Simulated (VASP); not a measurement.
Wanted: the native input for a VASP 6.6.1 run.

| Item | Value |
| --- | --- |
| Task | single point |
| Functional | r2SCAN |
| Potentials or basis | VASP PAW PBE potentials, release 64 (Al, P) |
| Cutoff | 550 eV |
| k mesh | 6 × 6 × 6 |
| Occupations | methfessel-paxton, width 0.5 eV |
| Spin | no spin polarisation |
| Dipole correction | no |
| Further INCAR settings | ALGO = Normal; EDIFF = 1e-06; NBANDS = 11 |

Crystal: AlP.

```
Al P
1.0
     0.00000    2.73926    2.73926
     2.73926    0.00000    2.73926
     2.73926    2.73926    0.00000
Al P
1 1
Direct
  0.00000 0.00000 0.00000
  0.25000 0.25000 0.25000
```

One way to write it, as run:

POSCAR

```
AlP
1.0
    0.0000000000      2.7392572093      2.7392572093
    2.7392572093      0.0000000000      2.7392572093
    2.7392572093      2.7392572093      0.0000000000
Al P
1 1
Direct
    0.0000000000      0.0000000000      0.0000000000
    0.2500000000      0.2500000000      0.2500000000
```

INCAR.step1

```
ALGO = Normal
EDIFF = 1E-5
ENCUT = 550
GGA = PE
GGA_COMPAT = False
ISMEAR = 1
LASPH = True
LCHARG = False
LREAL = False
LWAVE = True
NBANDS = 11
NELM = 120
PREC = Accurate
SIGMA = 0.5
```

INCAR.step2

```
ALGO = Normal
EDIFF = 1E-6
ENCUT = 550
GGA_COMPAT = False
ISIF = 2
ISMEAR = 1
ISTART = 1
LASPH = True
LCHARG = False
LMIXTAU = True
LREAL = False
LWAVE = False
METAGGA = R2SCAN
NBANDS = 11
NELM = 120
PREC = Accurate
SIGMA = 0.5
```

KPOINTS

```
k-points
0
Gamma
  6 6 6
```

Potentials or basis: VASP PAW PBE potentials, release 64 (Al, P).

Launch:

```sh
$ cat potpaw_PBE.64/Al/POTCAR potpaw_PBE.64/P/POTCAR > POTCAR
$ cp INCAR.step1 INCAR
$ mpirun -np 1 vasp_std > vasp.out
$ cp INCAR.step2 INCAR
$ mpirun -np 1 vasp_std > vasp.out
```

It gave:

```
Pressure               : -0.3 GPa
Band gap on the k mesh : 1.93 eV (least direct gap 3.91 eV)
```

Caveat: the PAW data sets were made with another functional, which shifts forces and pressure a little.

It took 39 s on 1 thread of Intel(R) Xeon(R) Platinum 8259CL CPU @ 2.50GHz (Skylake/Cascade Lake), on a shared host, peak memory 0.16 GiB.
